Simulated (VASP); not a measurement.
A run of VASP 6.6.1 is set up as follows.

The input INCAR:

```
PREC     = Accurate       # precision mode
ENCUT    = 600            # plane-wave cutoff, eV
EDIFF    = 1E-6           # SCF threshold, eV
ISMEAR   = 0              # smearing method
SIGMA    = 0.2            # smearing width, eV
LREAL    = False          # projectors in reciprocal space
LASPH    = True           # aspherical terms in the spheres
NELM     = 60             # most SCF steps
ALGO     = Normal         # electronic algorithm
ISIF     = 3              # what is computed and relaxed
LWAVE    = False          # write WAVECAR
LCHARG   = False          # write CHGCAR
GGA      = PE             # functional
IBRION   = 2              # ionic algorithm
NSW      = 36             # ionic steps
EDIFFG   = -0.08          # ionic threshold
```

KPOINTS

```
regular mesh
0
Gamma
  4 4 2
```

POSCAR

```
Ti4Bi2Te
1.0
    4.9188822400      0.0000000000      0.0000000000
   -2.4594411200      4.2598769800      0.0000000000
    0.0000000000      0.0000000000      8.7205339900
Ti Bi Te
4 2 1
Direct
    0.3333333300      0.6666666700      0.5000000000
    0.6666666700      0.3333333300      0.5000000000
    0.0000000000      0.0000000000      0.3265767600
    0.0000000000      0.0000000000      0.6734232400
    0.3333333300      0.6666666700      0.0000000000
    0.6666666700      0.3333333300      0.0000000000
    0.0000000000      0.0000000000      0.0000000000
```

Potentials or basis: VASP PAW PBE potentials, release 64 (Ti_sv, Bi_d, Te).

Run with:

```bash
$ cat potpaw_PBE.64/Ti_sv/POTCAR potpaw_PBE.64/Bi_d/POTCAR potpaw_PBE.64/Te/POTCAR > POTCAR
$ mpirun -np 1 vasp_std > vasp.out
```

(1) Estimate the relaxed volume.

(2) Predict the band gap on the k mesh.

(3) Predict the relaxed cell.

## Answers

(1) 26.65 Å³/atom.

(2) zero (bands 42 and 43 overlap by 0.25 eV).

(3) a = 5.403 Å, b = 5.403 Å, c = 7.378 Å, α = 90.00°, β = 90.00°, γ = 120.00°.

Caveat: the k points lie up to 0.43 Å⁻¹ apart in the final cell; a cell axis changed by over 15 % at a fixed basis, so the end point is rough; spin-orbit coupling is left out, which moves the levels of the heavy elements.

The PBE cell relaxation behind this (7 atoms in its input) took 7.4 min of wall time on one MPI rank of Intel Xeon 6975P-C (Granite Rapids). The host was shared with other jobs.
